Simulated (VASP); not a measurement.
# Al5P2 (C2/c) in VASP: relaxation of cell and atoms with PBE

Aim: the relaxation of cell and atoms of Al5P2 with PBE.

Everything below comes from runs of VASP 6.6.1. Logs are shortened: lines on timing, memory, paths and dates and some standing lists are left out, and cuts for length are marked.

## 1. The cell of the first run

The structure is monoclinic, space group C2/c (No. 15). The conventional cell has a = 15.580 Å, b = 5.509 Å, c = 5.844 Å, α = 90.00°, β = 101.60°, γ = 90.00°. Within 3.3 Å of Al (site symmetry 1) lie 2 P at 2.47 to 2.50 Å and 9 Al at 2.67 to 3.28 Å. Within 3.8 Å of Al (site symmetry 1) lie 4 P at 2.47 to 3.75 Å and 9 Al at 2.67 to 3.70 Å. Within 3.3 Å of Al (site symmetry 2) lie 4 P at 2.52 to 2.75 Å and 6 Al at 2.79 to 3.23 Å. P (site symmetry 1) has 15 Al at 2.47 to 4.30 Å and 4 P at 3.36 to 3.90 Å within 4.3 Å.

## 2. Relaxation of cell and atoms, PBE

INCAR reads:

```
SYSTEM = Al5P2
  PREC = Accurate
  ENCUT = 510
  EDIFF = 1E-7
  ISMEAR = 0
  SIGMA = 0.1
  LREAL = .False.
  LASPH = .True.
  NELM = 120
  ALGO = Normal
  ISIF = 3
  LWAVE = .False.
  LCHARG = .False.
  GGA = PE
  IBRION = 2
  NSW = 100
  EDIFFG = -0.01
  GGA_COMPAT = .False.
  NELMIN = 4
  KPAR = 8
```

KPOINTS reads:

```
regular mesh
0
Gamma
  6 6 6
  0 0 0
```

POSCAR reads:

```
Al5P2
1.0
    7.7897935686     -2.7544639378      0.0000000000
    7.7897935686      2.7544639378      0.0000000000
   -1.1751676397      0.0000000000      5.7248868692
Al P
10 4
Direct
    0.4263165943      0.1549461037      0.7032255539
    0.1549461037      0.4263165943      0.2032255539
    0.9550679386      0.8099900995      0.9029087091
    0.8099900995      0.9550679386      0.4029087091
    0.5736834057      0.8450538963      0.2967744461
    0.8450538963      0.5736834057      0.7967744461
    0.0449320614      0.1900099005      0.0970912909
    0.1900099005      0.0449320614      0.5970912909
    0.3161374476      0.6838625524      0.2500000000
    0.6838625524      0.3161374476      0.7500000000
    0.2455644818      0.5475262883      0.5787034323
    0.5475262883      0.2455644818      0.0787034323
    0.7544355182      0.4524737117      0.4212965677
    0.4524737117      0.7544355182      0.9212965677
```

Potentials or basis: VASP PAW PBE potentials, release 64 (Al, P).

Launch:

```
cat potpaw_PBE.64/Al/POTCAR potpaw_PBE.64/P/POTCAR > POTCAR
mpirun -np 8 vasp_std > vasp.out
```

OUTCAR:

```text
SYSTEM = Al5P2
   PREC = Accurate
   ENCUT = 510
   EDIFF = 1E-7
   ISMEAR = 0
   LREAL = .False.
   LASPH = .True.
   NELM = 120
   ISIF = 3
   GGA = PE
   IBRION = 2
   NSW = 100
   EDIFFG = -0.01
   NELMIN = 4

 ion  position               nearest neighbor table
   1  0.426  0.155  0.703-  12 2.47  11 2.50   8 2.67   5 2.76   3 2.92   4 2.95   6 3.13   6 3.13
                            10 3.23   2 3.28   2 3.28
   2  0.155  0.426  0.203-  11 2.47  12 2.50   7 2.67   6 2.76   4 2.92   3 2.95   5 3.13   5 3.13
                             9 3.23   1 3.28   1 3.28
   3  0.955  0.810  0.903-  11 2.47  12 2.53   6 2.67   9 2.79   1 2.92   2 2.95   4 3.03   4 3.03
                            10 3.06
   4  0.810  0.955  0.403-  12 2.47  11 2.53   5 2.67  10 2.79   2 2.92   1 2.95   3 3.03   3 3.03
                             9 3.06
   5  0.574  0.845  0.297-  14 2.47  13 2.50   4 2.67   1 2.76   7 2.92   8 2.95   2 3.13   2 3.13
                             9 3.23   6 3.28   6 3.28
   6  0.845  0.574  0.797-  13 2.47  14 2.50   3 2.67   2 2.76   8 2.92   7 2.95   1 3.13   1 3.13
                            10 3.23   5 3.28   5 3.28
   7  0.045  0.190  0.097-  13 2.47  14 2.53   2 2.67  10 2.79   5 2.92   6 2.95   8 3.03   8 3.03
                             9 3.06
   8  0.190  0.045  0.597-  14 2.47  13 2.53   1 2.67   9 2.79   6 2.92   5 2.95   7 3.03   7 3.03
                            10 3.06
   9  0.316  0.684  0.250-  12 2.52  13 2.52  11 2.75  14 2.75   3 2.79   8 2.79   7 3.06   4 3.06
                             2 3.23   5 3.23
  10  0.684  0.316  0.750-  11 2.52  14 2.52  13 2.75  12 2.75   4 2.79   7 2.79   8 3.06   3 3.06
                             1 3.23   6 3.23
  11  0.246  0.548  0.579-   2 2.47   3 2.47   1 2.50  10 2.52   4 2.53   9 2.75
  12  0.548  0.246  0.079-   1 2.47   4 2.47   2 2.50   9 2.52   3 2.53  10 2.75
  13  0.754  0.452  0.421-   6 2.47   7 2.47   5 2.50   9 2.52   8 2.53  10 2.75
  14  0.452  0.754  0.921-   5 2.47   8 2.47   6 2.50  10 2.52   7 2.53   9 2.75

  LATTYP: Found a base centered monoclinic cell.
 ALAT       =    15.5795871372
 B/A-ratio  =     0.3535990927
 C/A-ratio  =     0.3751227615
 COS(beta)  =    -0.2010807343

  Lattice vectors:

 A1 = (   7.7897935686,  -2.7544639378,   0.0000000000)
 A2 = (   7.7897935686,   2.7544639378,   0.0000000000)
 A3 = (  -1.1751676397,   0.0000000000,   5.7248868692)

Analysis of symmetry for initial positions (statically):
=====================================================================
 Subroutine PRICEL returns:
 Original cell was already a primitive cell.

 Routine SETGRP: Setting up the symmetry group for a
 base centered monoclinic supercell.

 Subroutine GETGRP returns: Found  4 space group operations
 (whereof  2 operations were pure point group operations)
 out of a pool of  4 trial point group operations.

The static configuration has the point symmetry S_2 .
 The point group associated with its full space group is C_2h.

Analysis of symmetry for dynamics (positions and initial velocities):
=====================================================================
 Subroutine PRICEL returns:
 Original cell was already a primitive cell.

 Routine SETGRP: Setting up the symmetry group for a
 base centered monoclinic supercell.

 Subroutine GETGRP returns: Found  4 space group operations
 (whereof  2 operations were pure point group operations)
 out of a pool of  4 trial point group operations.

The dynamic configuration has the point symmetry S_2 .
 The point group associated with its full space group is C_2h.

 Subroutine INISYM returns: Found  4 space group operations
 (whereof  2 operations are pure point group operations),
 and found     1 'primitive' translations

----------------------------------------------------------------------------------------

                                     Primitive cell

  volume of cell :     245.6744

  direct lattice vectors                    reciprocal lattice vectors
     7.789793569 -2.754463938  0.000000000     0.064186553 -0.181523524  0.013175799
     7.789793569  2.754463938  0.000000000     0.064186553  0.181523524  0.013175799
    -1.175167640  0.000000000  5.724886869     0.000000000  0.000000000  0.174675941

  length of vectors
     8.262442461  8.262442461  5.844257750     0.192987836  0.192987836  0.174675941

  position of ions in fractional coordinates (direct lattice)
     0.426316594  0.154946104  0.703225554
     0.154946104  0.426316594  0.203225554
     0.955067939  0.809990099  0.902908709
     0.809990099  0.955067939  0.402908709
[... 58 lines left out ...]
  0.333333  0.000000  0.000000      4.000000
  0.500000 -0.000000  0.000000      2.000000
  0.166667  0.166667  0.000000      2.000000
  0.333333  0.166667  0.000000      4.000000
[... 16 lines left out ...]
 -0.333333  0.166667  0.166667      4.000000
 -0.166667  0.166667  0.166667      4.000000
 [... further k-points ...]
   k-points           NKPTS =     68   k-points in BZ     NKDIM =     68   number of bands    NBANDS=     33
   number of dos      NEDOS =    301   number of ions     NIONS =     14
   total plane-waves  NPLWV = 196608
   dimension x,y,z NGX =    64 NGY =   64 NGZ =   48
   dimension x,y,z NGXF=   128 NGYF=  128 NGZF=   96
   ions per type =              10   4
   NGX,Y,Z   is equivalent  to a cutoff of  12.88, 12.88, 13.65 a.u.
   NGXF,Y,Z  is equivalent  to a cutoff of  25.75, 25.75, 27.31 a.u.
 SYSTEM =  Al5P2
   PREC   = accura    normal or accurate (medium, high low for compatibility)
   ISTART =      0    job   : 0-new  1-cont  2-samecut
   ICHARG =      2    charge: 1-file 2-atom 10-const
   ISPIN  =      1    spin polarized calculation?
   LNONCOLLINEAR =      F non collinear calculations
   LSORBIT =      F    spin-orbit coupling
   LASPH  =      T    aspherical Exc in radial PAW
   ENCUT  =  510.0 eV  37.48 Ry    6.12 a.u.  15.21 15.21 10.76*2*pi/ulx,y,z
   NELM   =    120;   NELMIN=  4; NELMDL= -5     # of ELM steps
   EDIFF  = 0.1E-06   stopping-criterion for ELM
   LREAL  =      F    real-space projection
   EDIFFG = -.1E-01   stopping-criterion for IOM
   NSW    =    100    number of steps for IOM
   IBRION =      2    ionic relax: 0-MD 1-quasi-New 2-CG
   NFREE  =      1    steps in history (QN), initial steepest desc. (CG)
   ISIF   =      3    stress and relaxation
   ISYM   =      2    0-nonsym 1-usesym 2-fastsym
   POTIM  = 0.5000    time-step for ionic-motion
   TEBEG  =    0.0;   TEEND  =   0.0 temperature during run
   PSTRESS=    0.0 pullay stress
   NELECT =      50.0000    total number of electrons
   NUPDOWN=      -1.0000    fix difference up-down
   EMIN   =  10.00;   EMAX   =-10.00  energy-range for DOS
   EFERMI =   0.00;   METHOD = LEGACY
   ISMEAR =     0;   SIGMA  =   0.10  broadening in eV -4-tet -1-fermi 0-gaus
   EFERMI_NEDOS =   21; number of points for ismear=-14 and -15
   IALGO  =     38    algorithm
   IMIX   =      4    mixing-type and parameters
     AMIX     =   0.40;   BMIX     =  1.00
     AMIX_MAG =   1.60;   BMIX_MAG =  1.00
  volume/ion in A,a.u.               =      17.55       118.42
  Fermi-wavevector in a.u.,A,eV,Ry     =   0.962967  1.819744 12.616763  0.927306
  Thomas-Fermi vector in A             =   2.092472
   LORBIT       =      0    0 simple, 1 ext, 2 COOP (PROOUT), +10 PAW based schemes
   GGA     = PE    functional components
   LHFCALC =     F    Hartree Fock is set to
   AEXX    =    0.0000 exact exchange contribution
   IVDW    =     0    specifies the selected vdW correction
   LEPSILON=     F    determine dielectric tensor
   LRPA    =     F    only Hartree local field effects (RPA)
 conjugate gradient relaxation of ions
 non-spin polarized calculation
 Gauss-broadening in eV      SIGMA  =   0.10
  energy-cutoff  :      510.00
  volume of cell :      245.67
 maximum number of plane-waves:      6454
 NGX is ok and might be reduce to    64

--------------------------------------- Ionic step        1  -------------------------------------------

 number of electron      50.0000001 magnetization

 Free energy of the ion-electron system (eV)
  ---------------------------------------------------
  ext. energy  EPLUGINS =         0.00000000
  ---------------------------------------------------
  free energy    TOTEN  =       -59.48321387 eV

  energy without entropy =      -59.46492091  energy(sigma->0) =      -59.47406739

------------------------ aborting loop because EDIFF is reached ----------------------------------------

  FORCE on cell =-STRESS in cart. coord.  units (eV):
  Direction    XX          YY          ZZ          XY          YZ          ZX
  --------------------------------------------------------------------------------------
  -------------------------------------------------------------------------------------
  Total       -0.3030596      0.9551912     -1.1937250      0.0000000      0.0000000      0.8681746
  in kB       -1.9764175      6.2293244     -7.7849338      0.0000000      0.0000000      5.6618417
  external PRESSURE =      -1.1773423 kB  Pullay stress =       0.0000000 kB
[... 125 lines left out ...]
  FREE ENERGIE OF THE ION-ELECTRON SYSTEM (eV)
  ---------------------------------------------------
  free  energy   TOTEN  =       -59.5115193583 eV

  energy  without entropy=      -59.4889989110  energy(sigma->0) =      -59.50025913

[... ionic steps 4 to 13 ...]

--------------------------------------- Ionic step       14  -------------------------------------------

 number of electron      50.0000002 magnetization

------------------------ aborting loop because EDIFF is reached ----------------------------------------
[... 91 lines left out ...]
--------------------------------------- Ionic step       16  -------------------------------------------

 number of electron      50.0000002 magnetization

 Free energy of the ion-electron system (eV)
  ---------------------------------------------------
  ext. energy  EPLUGINS =         0.00000000
  ---------------------------------------------------
  free energy    TOTEN  =       -59.52613130 eV

  energy without entropy =      -59.50166810  energy(sigma->0) =      -59.51389970

 E-fermi :   7.4351     XC(G=0): -10.0639

 val. band max:        7.4269442818   @ k =  -0.1667   0.5000   0.3333
 cond. band min:       7.4361212677   @ k =   0.3333   0.0000   0.0000
 fundamental gap:      0.0091769859
 Fermi energy:         7.4350758127

 k-point     1 :       0.0000    0.0000    0.0000
  band No.  band energies     occupation
      1      -5.6481      2.00000
      2      -4.5560      2.00000
      3      -3.1128      2.00000
      4      -3.0741      2.00000
      5      -0.8172      2.00000
      6       0.0062      2.00000
[... 853 lines left out ...]
     32       9.6790      0.00000
     33       9.8878      0.00000

 [... further k-points ...]

------------------------ aborting loop because EDIFF is reached ----------------------------------------

  FORCE on cell =-STRESS in cart. coord.  units (eV):
  Direction    XX          YY          ZZ          XY          YZ          ZX
  --------------------------------------------------------------------------------------
  -------------------------------------------------------------------------------------
  Total       -0.0133088     -0.0452211      0.0712908      0.0000000      0.0000000      0.0167432
  in kB       -0.0874567     -0.2971630      0.4684756      0.0000000      0.0000000      0.1100248
  external PRESSURE =       0.0279520 kB  Pullay stress =       0.0000000 kB
[... 29 lines left out ...]
  FREE ENERGIE OF THE ION-ELECTRON SYSTEM (eV)
  ---------------------------------------------------
  free  energy   TOTEN  =       -59.5261312989 eV

  energy  without entropy=      -59.5016681014  energy(sigma->0) =      -59.51389970

 reached required accuracy - stopping structural energy minimisation
```

It took 32 min on 8 MPI ranks of Intel Xeon Platinum 8259CL at 2.50GHz (Skylake/Cascade Lake), shared host; peak memory 0.79 GiB.

Results:

```yaml
Free_energy: -59.5261 eV
Relaxed_volume: 17.42 Å³/atom
Relaxed_cell: a = 8.168 Å, b = 8.168 Å, c = 5.765 Å, α = 99.66°, β = 99.66°, γ = 40.11°
Space_group_after_relaxing_to_0.1_Å: C2/c (No. 15)
Energy_gained_by_relaxing: 3.1 meV/atom
Ionic_steps: 16
Pressure_after_relaxing: 0.0 GPa
Largest_force_after_relaxing: 0.009 eV/Å
Band_gap_on_the_k_mesh: zero (bands 25 and 26 overlap by 1.16 eV)
```

Forces on the atoms (eV/Å):
```
Al  -0.004  0.001  0.005
Al  -0.004 -0.001  0.005
Al   0.007  0.003  0.005
Al   0.007 -0.003  0.005
Al   0.004 -0.001 -0.005
Al   0.004  0.001 -0.005
Al  -0.007 -0.003 -0.005
Al  -0.007  0.003 -0.005
Al   0.000 -0.006  0.000
Al   0.000  0.006  0.000
P    0.001  0.003  0.003
P    0.001 -0.003  0.003
P   -0.001 -0.003 -0.003
P   -0.001  0.003 -0.003
```

Step by step:
| step | energy change (eV) | largest force (eV/Å) | pressure (GPa) | volume (Å³) |
| --- | --- | --- | --- | --- |
| 1 | 0.0000 | 0.1301 | -0.12 | 245.67 |
| 2 | -0.0169 | 0.0901 | -0.03 | 245.21 |
| 3 | -0.0283 | 0.0977 | 0.15 | 244.38 |
| 4 | -0.0329 | 0.0618 | -0.15 | 244.99 |
| 5 | -0.0334 | 0.0642 | -0.29 | 245.26 |
| 6 | -0.0365 | 0.0646 | 0.03 | 244.05 |
| 7 | -0.0367 | 0.0663 | 0.14 | 243.67 |
| 8 | -0.0390 | 0.0463 | 0.06 | 243.82 |
| 9 | -0.0401 | 0.0551 | -0.05 | 244.07 |
| 10 | -0.0418 | 0.0258 | 0.02 | 243.85 |
| 11 | -0.0421 | 0.0235 | 0.06 | 243.72 |
| 12 | -0.0424 | 0.0161 | -0.11 | 244.20 |
| 13 | -0.0424 | 0.0152 | -0.08 | 244.11 |
| 14 | -0.0427 | 0.0131 | 0.02 | 243.80 |
| 15 | -0.0427 | 0.0133 | 0.02 | 243.79 |
| 16 | -0.0429 | 0.0087 | 0.00 | 243.81 |

Final structure:
```
Al P
1.0
     7.67233   -2.80098    0.08762
     7.67233    2.80098    0.08762
    -1.09405    0.00000    5.66021
Al P
10 4
Direct
  0.43247 0.14978 0.70176
  0.14978 0.43247 0.20176
  0.95436 0.81683 0.89814
  0.81683 0.95436 0.39814
  0.56753 0.85022 0.29824
  0.85022 0.56753 0.79824
  0.04564 0.18317 0.10186
  0.18317 0.04564 0.60186
  0.31576 0.68424 0.25000
  0.68424 0.31576 0.75000
  0.25016 0.54283 0.57634
  0.54283 0.25016 0.07634
  0.74984 0.45717 0.42366
  0.45717 0.74984 0.92366
```
